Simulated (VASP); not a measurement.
The system is Cd3SnO.

```xyz
5
Lattice="4.6286 0.0000 0.0000 0.0000 4.6286 0.0000 0.0000 0.0000 4.6286" Properties=species:S:1:pos:R:3 pbc="T T T"
Cd    0.0000    2.3143    2.3143
Cd    2.3143    0.0000    2.3143
Cd    2.3143    2.3143    0.0000
Sn    2.3143    2.3143    2.3143
O     0.0000    0.0000    0.0000
```

The cell was generated, and may not be a known phase.

```yaml
Program: VASP 6.6.1
Task: relaxation of cell and atoms
Functional: PBE
Potentials_or_basis: VASP PAW PBE potentials, release 64 (Cd, Sn_d, O)
Cutoff: 600 eV
k_mesh: 3 × 3 × 3
Occupations: gaussian, width 0.15 eV
Spin: no spin polarisation
```

At the start: pressure 40.6 GPa; volume 19.83 Å³/atom.

Question: How do energy, volume and symmetry change on relaxing?

Answer: Over 4 steps the energy falls by 980.6 meV/atom and the volume is 32.70 Å³/atom (+64.9 %); space group Pm-3m (No. 221, to 0.1 Å) before and after.

Step by step:
```csv
step,energy change (eV),largest force (eV/Å),pressure (GPa),volume (Å³)
1,0.0000,0.0000,40.58,99.16
2,-4.5825,0.0000,-3.21,190.14
3,-4.8793,0.0000,1.26,155.56
4,-4.9032,0.0000,-0.23,163.52
```

Final structure:
```
Cd Sn O
1.0
     5.46830    0.00000    0.00000
     0.00000    5.46830    0.00000
     0.00000    0.00000    5.46830
Cd Sn O
3 1 1
Direct
  0.00000 0.50000 0.50000
  0.50000 0.00000 0.50000
  0.50000 0.50000 0.00000
  0.50000 0.50000 0.50000
  0.00000 0.00000 0.00000
```

Caveat: the k points lie up to 0.38 Å⁻¹ apart in the final cell; the volume moved by over 15 % at a fixed basis, so the end points are rough.

Run time: the PBE cell relaxation behind this (5 atoms in its input) took 2.8 min (wall time) on one MPI rank of Intel Xeon (Emerald Rapids). Command: `mpirun -np 1 vasp_std > vasp.out`. The host was shared, so the time is rough.
